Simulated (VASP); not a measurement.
# Ge (C2/m) in VASP: a series of runs

Ge is run at these levels: r2SCAN; tasks: single point.

Program: VASP 6.6.1. These are calculated values, not measurements. Logs are shortened: lines on timing, memory, paths and dates and some standing lists are left out, and cuts for length are marked.

**1. The cell of the first run**

Symmetry: C2/m, No. 12, monoclinic system. Conventional cell: a = 6.950 Å, b = 4.013 Å, c = 9.897 Å, α = 90.00°, β = 96.72°, γ = 90.00°. Within 3.2 Å of Ge (site symmetry m) lie 4 Ge at 2.46 Å. Ge (site symmetry m) has 4 Ge at 2.46 Å within 3.2 Å. Within 3.2 Å of Ge (site symmetry m) lie 4 Ge at 2.46 to 2.72 Å.

**2. Single point, r2SCAN (the part above a cut slid along it)**

File POSCAR:

```
Ge
1.0
    2.8375026868     -2.8375026868      0.0000000000
    2.8375026868      0.0000000000     -2.8375026868
   10.4039873515      3.3105143848      3.3105143848
Ge
6
Direct
    0.2153236100      0.2153236100      0.5416333333
    0.8264236100     -0.1735763900      0.2083000000
   -0.3957763900     -0.3957763900      0.8749666667
    0.0069986100      0.0069986100      0.7916333333
    0.6180986100      0.6180986100      0.4583000000
    0.2291986100      0.2291986100      0.1249666667
```

File INCAR.step1:

```
ALGO     = Normal         # electronic algorithm
EDIFF    = 1E-4           # SCF threshold, eV
ENCUT    = 520            # plane-wave cutoff, eV
GGA      = PE             # functional
ISMEAR   = 0              # smearing method
KPAR     = 4            
LASPH    = T              # aspherical terms in the spheres
LCHARG   = F              # write CHGCAR
LREAL    = F              # projectors in reciprocal space
LWAVE    = T              # write WAVECAR
NBANDS   = 51             # bands
NELM     = 80             # most SCF steps
PREC     = Accurate       # precision mode
SIGMA    = 0.03           # smearing width, eV
```

File INCAR.step2:

```
ALGO     = Normal         # electronic algorithm
EDIFF    = 1E-6           # SCF threshold, eV
ENCUT    = 520            # plane-wave cutoff, eV
ISIF     = 2              # what is computed and relaxed
ISMEAR   = 0              # smearing method
ISTART   = 1            
KPAR     = 4            
LASPH    = T              # aspherical terms in the spheres
LCHARG   = F              # write CHGCAR
LMIXTAU  = T            
LREAL    = F              # projectors in reciprocal space
LWAVE    = F              # write WAVECAR
METAGGA  = R2SCAN         # meta-GGA
NBANDS   = 51             # bands
NELM     = 80             # most SCF steps
PREC     = Accurate       # precision mode
SIGMA    = 0.03           # smearing width, eV
```

File KPOINTS:

```
k-points
0
Gamma
  10 10 4
```

Potentials or basis: VASP PAW PBE potentials, release 64 (Ge_d).

Command:

```
$ cat potpaw_PBE.64/Ge_d/POTCAR > POTCAR
$ cp INCAR.step1 INCAR
$ mpirun -np 4 vasp_std > vasp.out
$ cp INCAR.step2 INCAR
$ mpirun -np 4 vasp_std > vasp.out
```

OUTCAR:

```text
EDIFF = 1E-6
   ENCUT = 520
   ISIF = 2
   ISMEAR = 0
   ISTART = 1
   LASPH = T
   LREAL = F
   METAGGA = R2SCAN
   NELM = 80
   PREC = Accurate

 ion  position               nearest neighbor table
   1  0.215  0.215  0.542-   5 2.46   5 2.46   4 2.46   5 2.46
   2  0.826  0.826  0.208-   6 2.46   6 2.46   5 2.46   6 2.46
   3  0.604  0.604  0.875-   4 2.46   4 2.46   4 2.46   6 2.72
   4  0.007  0.007  0.792-   3 2.46   1 2.46   3 2.46   3 2.46
   5  0.618  0.618  0.458-   1 2.46   1 2.46   2 2.46   1 2.46
   6  0.229  0.229  0.125-   2 2.46   2 2.46   2 2.46   3 2.72

  LATTYP: Found a base centered monoclinic cell.
 ALAT       =     6.9504337264
 B/A-ratio  =     0.5773502692
 C/A-ratio  =     1.4240045260
 COS(beta)  =    -0.1170642347

  Lattice vectors:

 A1 = (   2.8375026868,  -2.8375026868,   0.0000000000)
 A2 = (   2.8375026868,   0.0000000000,  -2.8375026868)
 A3 = (   4.7289819779,   6.1480170716,   6.1480170716)

Analysis of symmetry for initial positions (statically):
=====================================================================
 Subroutine PRICEL returns:
 Original cell was already a primitive cell.

 Routine SETGRP: Setting up the symmetry group for a
 base centered monoclinic supercell.

 Subroutine GETGRP returns: Found  4 space group operations
 (whereof  2 operations were pure point group operations)
 out of a pool of  4 trial point group operations.

The static configuration has the point symmetry C_1h.
 The point group associated with its full space group is C_2h.

Analysis of symmetry for dynamics (positions and initial velocities):
=====================================================================
 Subroutine PRICEL returns:
 Original cell was already a primitive cell.

 Routine SETGRP: Setting up the symmetry group for a
 base centered monoclinic supercell.

 Subroutine GETGRP returns: Found  4 space group operations
 (whereof  2 operations were pure point group operations)
 out of a pool of  4 trial point group operations.

The dynamic configuration has the point symmetry C_1h.
 The point group associated with its full space group is C_2h.

 Subroutine INISYM returns: Found  4 space group operations
 (whereof  2 operations are pure point group operations),
 and found     1 'primitive' translations

----------------------------------------------------------------------------------------

                                     Primitive cell

  volume of cell :     137.0756

  direct lattice vectors                    reciprocal lattice vectors
     2.837502687 -2.837502687  0.000000000     0.068528569 -0.283894004  0.068528569
     2.837502687  0.000000000 -2.837502687     0.068528569  0.068528569 -0.283894004
    10.403987351  3.310514385  3.310514385     0.058737096  0.058737096  0.058737096

  length of vectors
     4.012834783  4.012834783 11.408854622     0.299980225  0.299980225  0.101735634

  position of ions in fractional coordinates (direct lattice)
     0.215323610  0.215323610  0.541633333
     0.826423610  0.826423610  0.208300000
     0.604223610  0.604223610  0.874966667
     0.006998610  0.006998610  0.791633333
     0.618098610  0.618098610  0.458300000
     0.229198610  0.229198610  0.124966667

  ion indices of the primitive-cell ions
   primitive index   ion index
                 1           1
                 2           2
                 3           3
                 4           4
                 5           5
                 6           6

----------------------------------------------------------------------------------------

 KPOINTS: k-points

Automatic generation of k-mesh.
 Grid dimensions read from file:
 generate k-points for:   10   10    4

 Generating k-lattice:

  Cartesian coordinates                     Fractional coordinates (reciprocal lattice)
     0.006852857 -0.028389400  0.006852857     0.100000000  0.000000000  0.000000000
     0.006852857  0.006852857 -0.028389400     0.000000000  0.100000000  0.000000000
     0.014684274  0.014684274  0.014684274     0.000000000  0.000000000  0.250000000

  Length of vectors
     0.029998022  0.029998022  0.025433908

  Shift w.r.t. Gamma in fractional coordinates (k-lattice)
     0.000000000  0.000000000  0.000000000

 Subroutine IBZKPT returns following result:
 ===========================================

 Found    117 irreducible k-points:

 Following reciprocal coordinates:
            Coordinates               Weight
  0.000000  0.000000  0.000000      1.000000
  0.100000  0.000000 -0.000000      4.000000
  0.200000  0.000000 -0.000000      4.000000
  0.300000  0.000000 -0.000000      4.000000
  0.400000  0.000000 -0.000000      4.000000
  0.500000  0.000000 -0.000000      2.000000
[... 16 lines left out ...]
  0.300000  0.300000  0.000000      2.000000
  0.400000  0.300000 -0.000000      4.000000
 [... further k-points ...]
   k-points           NKPTS =    117   k-points in BZ     NKDIM =    117   number of bands    NBANDS=     51
   number of dos      NEDOS =    301   number of ions     NIONS =      6
   total plane-waves  NPLWV =  81000
   dimension x,y,z NGX =    30 NGY =   30 NGZ =   90
   dimension x,y,z NGXF=    60 NGYF=   60 NGZF=  180
   ions per type =               6
   NGX,Y,Z   is equivalent  to a cutoff of  12.43, 12.43, 13.11 a.u.
   NGXF,Y,Z  is equivalent  to a cutoff of  24.86, 24.86, 26.23 a.u.
 SYSTEM =  unknown system
   PREC   = accura    normal or accurate (medium, high low for compatibility)
   ISTART =      1    job   : 0-new  1-cont  2-samecut
   ICHARG =      0    charge: 1-file 2-atom 10-const
   ISPIN  =      1    spin polarized calculation?
   LNONCOLLINEAR =      F non collinear calculations
   LSORBIT =      F    spin-orbit coupling
   LASPH  =      T    aspherical Exc in radial PAW
   ENCUT  =  520.0 eV  38.22 Ry    6.18 a.u.   7.46  7.46 21.21*2*pi/ulx,y,z
   NELM   =     80;   NELMIN=  2; NELMDL=  0     # of ELM steps
   EDIFF  = 0.1E-05   stopping-criterion for ELM
   LREAL  =      F    real-space projection
   EDIFFG = 0.1E-04   stopping-criterion for IOM
   NSW    =      0    number of steps for IOM
   IBRION =     -1    ionic relax: 0-MD 1-quasi-New 2-CG
   NFREE  =      0    steps in history (QN), initial steepest desc. (CG)
   ISIF   =      2    stress and relaxation
   ISYM   =      2    0-nonsym 1-usesym 2-fastsym
   POTIM  = 0.5000    time-step for ionic-motion
   TEBEG  =    0.0;   TEEND  =   0.0 temperature during run
   PSTRESS=    0.0 pullay stress
   NELECT =      84.0000    total number of electrons
   NUPDOWN=      -1.0000    fix difference up-down
   EMIN   =  10.00;   EMAX   =-10.00  energy-range for DOS
   EFERMI =   0.00;   METHOD = LEGACY
   ISMEAR =     0;   SIGMA  =   0.03  broadening in eV -4-tet -1-fermi 0-gaus
   EFERMI_NEDOS =   21; number of points for ismear=-14 and -15
   IALGO  =     38    algorithm
   IMIX   =      4    mixing-type and parameters
     AMIX     =   0.40;   BMIX     =  1.00
     AMIX_MAG =   1.60;   BMIX_MAG =  1.00
  volume/ion in A,a.u.               =      22.85       154.17
  Fermi-wavevector in a.u.,A,eV,Ry     =   1.390533  2.627726 26.307972  1.933581
  Thomas-Fermi vector in A             =   2.514459
   LORBIT       =      0    0 simple, 1 ext, 2 COOP (PROOUT), +10 PAW based schemes
   METAGGA = R2SCAN    functional components
   LHFCALC =     F    Hartree Fock is set to
   AEXX    =    0.0000 exact exchange contribution
   IVDW    =     0    specifies the selected vdW correction
   LEPSILON=     F    determine dielectric tensor
   LRPA    =     F    only Hartree local field effects (RPA)
 non-spin polarized calculation
 Gauss-broadening in eV      SIGMA  =   0.03
  energy-cutoff  :      520.00
  volume of cell :      137.08
 maximum number of plane-waves:      3721
 NGX is ok and might be reduce to    30

 number of electron      83.9999987 magnetization

 Free energy of the ion-electron system (eV)
  ---------------------------------------------------
  ext. energy  EPLUGINS =         0.00000000
  ---------------------------------------------------
  free energy    TOTEN  =       -82.61047034 eV

  energy without entropy =      -82.61026313  energy(sigma->0) =      -82.61036673

 E-fermi :   4.5967     XC(G=0): -10.8080

 val. band max:        4.5784668128   @ k =   0.0000   0.0000   0.2500
 cond. band min:       4.6353127722   @ k =  -0.4000   0.4000   0.0000
 fundamental gap:      0.0568459594
 Fermi energy:         4.5966587012

 k-point     1 :       0.0000    0.0000    0.0000
  band No.  band energies     occupation
      1     -20.8294      2.00000
      2     -20.8225      2.00000
      3     -20.8144      2.00000
      4     -20.8117      2.00000
      5     -20.7888      2.00000
      6     -20.7799      2.00000
[... 43 lines left out ...]
     50       8.5557      0.00000
     51       8.5960      0.00000

 k-point     2 :       0.1000    0.0000   -0.0000
  band No.  band energies     occupation
      1     -20.8331      2.00000
      2     -20.8247      2.00000
      3     -20.8178      2.00000
      4     -20.8140      2.00000
      5     -20.7909      2.00000
      6     -20.7826      2.00000
[... 43 lines left out ...]
     50       8.5081      0.00000
     51       8.8650      0.00000

 k-point     3 :       0.2000    0.0000   -0.0000
  band No.  band energies     occupation
      1     -20.8395      2.00000
      2     -20.8289      2.00000
      3     -20.8228      2.00000
      4     -20.8183      2.00000
      5     -20.7944      2.00000
      6     -20.7846      2.00000
[... 43 lines left out ...]
     50       9.5800      0.00000
     51       9.7008      0.00000
[... 1027 lines left out ...]
 k-point    23 :       0.3000    0.3000    0.0000
  band No.  band energies     occupation
      1     -20.8396      2.00000
      2     -20.8351      2.00000
      3     -20.8270      2.00000
      4     -20.8235      2.00000
      5     -20.7962      2.00000
      6     -20.7829      2.00000
[... 43 lines left out ...]
     50      10.7139      0.00000
     51      11.2232      0.00000

 k-point    24 :       0.4000    0.3000   -0.0000
  band No.  band energies     occupation
      1     -20.8421      2.00000
      2     -20.8353      2.00000
      3     -20.8287      2.00000
      4     -20.8272      2.00000
      5     -20.7982      2.00000
      6     -20.7891      2.00000
[... 43 lines left out ...]
     50      10.6317      0.00000
     51      11.0248      0.00000

 [... further k-points ...]
[... 5 lines left out ...]
  --------------------------------------------------------------------------------------
  -------------------------------------------------------------------------------------
  Total        1.9003806     -1.3625919     -1.3625919      1.0532525     -1.9237236      1.0532621
  in kB       22.2121744    -15.9263516    -15.9263516     12.3107065    -22.4850133     12.3108194
  external PRESSURE =      -3.2135096 kB  Pullay stress =       0.0000000 kB

 VOLUME and BASIS-vectors are now :
 -----------------------------------------------------------------------------
  energy-cutoff  :      520.00
  volume of cell :      137.08
      direct lattice vectors                 reciprocal lattice vectors
     2.837502687 -2.837502687  0.000000000     0.068528569 -0.283894004  0.068528569
     2.837502687  0.000000000 -2.837502687     0.068528569  0.068528569 -0.283894004
    10.403987351  3.310514385  3.310514385     0.058737096  0.058737096  0.058737096

 POSITION                                       TOTAL-FORCE (eV/Angst)
 -----------------------------------------------------------------------------------
      6.85711      1.18210      1.18210        -0.193312      0.013754      0.013754
      6.85711     -1.65540     -1.65540        -0.206053      0.136309      0.136309
     12.53211      1.18210      1.18210        -0.540084      0.770338      0.770338
      8.27586      2.60085      2.60085         0.206053     -0.136309     -0.136309
      8.27586     -0.23665     -0.23665         0.193312     -0.013754     -0.013754
      2.60085     -0.23665     -0.23665         0.540084     -0.770338     -0.770338
 -----------------------------------------------------------------------------------
    total drift:                               -0.000013     -0.000009     -0.000009

  FREE ENERGIE OF THE ION-ELECTRON SYSTEM (eV)
  ---------------------------------------------------
  free  energy   TOTEN  =       -82.6104703382 eV

  energy  without entropy=      -82.6102631315  energy(sigma->0) =      -82.61036673
```

Wall time 26 min (4 MPI ranks of Oxide Virtual Turin-like, shared host); peak memory 0.65 GiB.

Results:

- Free energy: -82.6105 eV
- Pressure: -0.3 GPa
- Largest force: 1.216 eV/Å
- Band gap on the k mesh: zero (bands 42 and 43 overlap by 0.49 eV)

Forces on the atoms (eV/Å):
```
Ge  -0.193  0.014  0.014
Ge  -0.206  0.136  0.136
Ge  -0.540  0.770  0.770
Ge   0.206 -0.136 -0.136
Ge   0.193 -0.014 -0.014
Ge   0.540 -0.770 -0.770
```

Caveat: the cell differs from its parent crystal (the part above a cut slid along it); semilocal functionals underestimate gaps, and a narrow one can read as zero; the PAW data sets were made with another functional, which shifts forces and pressure a little.

**3. Single point, r2SCAN (the part above a cut slid along it)**

File POSCAR:

```
Ge
1.0
    2.8375026868     -2.8375026868      0.0000000000
    2.8375026868      0.0000000000     -2.8375026868
    6.6210287695      5.2019936758      5.2019936758
Ge
6
Direct
    0.5763763900      0.5763763900      0.5416333333
    0.9652763900     -0.0347236100      0.2083000000
    0.1874763900      0.1874763900      0.8749666667
    0.5347013900      0.5347013900      0.7916333333
    0.9236013900      0.9236013900      0.4583000000
    0.3125013900      0.3125013900      0.1249666667
```

File INCAR.step1:

```
SYSTEM = Ge
PREC = Accurate
ENCUT = 520
ISMEAR = 0
SIGMA = 0.03
LREAL = .False.
LASPH = .True.
NELM = 60
NBANDS = 51
GGA = PE
ALGO = Normal
EDIFF = 1E-4
LWAVE = .True.
LCHARG = .False.
KPAR = 4
```

File INCAR.step2:

```
SYSTEM = Ge
PREC = Accurate
ENCUT = 520
EDIFF = 1E-6
ISMEAR = 0
SIGMA = 0.03
LREAL = .False.
LASPH = .True.
NELM = 60
ALGO = Normal
ISIF = 2
LWAVE = .False.
LCHARG = .False.
METAGGA = R2SCAN
LMIXTAU = .True.
NBANDS = 51
ISTART = 1
KPAR = 4
```

File KPOINTS:

```
regular mesh
0
Gamma
  10 10 4
  0 0 0
```

Potentials or basis: VASP PAW PBE potentials, release 64 (Ge_d).

Command:

```
$ cat potpaw_PBE.64/Ge_d/POTCAR > POTCAR
$ cp INCAR.step1 INCAR
$ mpirun -np 4 vasp_std > vasp.out
$ cp INCAR.step2 INCAR
$ mpirun -np 4 vasp_std > vasp.out
```

It took 18 min on 4 MPI ranks of AMD EPYC 9755, shared host; peak memory 0.63 GiB.

Results (log left out):

```yaml
Free_energy: -82.5403 eV
Pressure: 0.1 GPa
Largest_force: 1.162 eV/Å
Band_gap_on_the_k_mesh: zero (bands 42 and 43 overlap by 0.99 eV)
```

Forces in eV/Å, atoms in the order of the input:
```
Ge   0.133 -0.175 -0.175
Ge   0.149  0.001  0.001
Ge   1.154 -0.096 -0.096
Ge  -0.149 -0.001 -0.001
Ge  -0.133  0.175  0.175
Ge  -1.154  0.096  0.096
```

Stress tensor (GPa, compression positive):
```
-5.33 -0.57 -0.57
-0.57  2.80  2.26
-0.57  2.26  2.80
```

Levels at points of the mesh, in eV from the Fermi level:
```csv
k point,band 40,band 41,band 42,band 43,band 44,band 45
"(0.00, 0.00, 0.00)",-0.61,-0.43,-0.19,0.15,0.50,0.99
"(0.50, 0.00, 0.00)",-3.07,-2.16,-2.03,0.03,1.00,1.22
"(0.50, 0.50, 0.00)",-2.30,-2.16,-2.10,0.62,1.39,1.42
"(0.00, 0.00, 0.50)",-0.99,-0.56,-0.48,0.37,0.76,1.02
"(0.50, 0.00, 0.50)",-2.74,-2.04,-0.71,0.12,1.04,1.34
"(0.50, 0.50, 0.50)",-2.99,-2.04,-1.68,-0.67,0.93,1.16
```

Caveat: the cell differs from its parent crystal (the part above a cut slid along it); the stress differs along the axes, from -5 to 3 GPa; the PAW data sets were made with another functional, which shifts forces and pressure a little.

The gap in the log of VASP goes by the Fermi energy; the results here count the filled bands.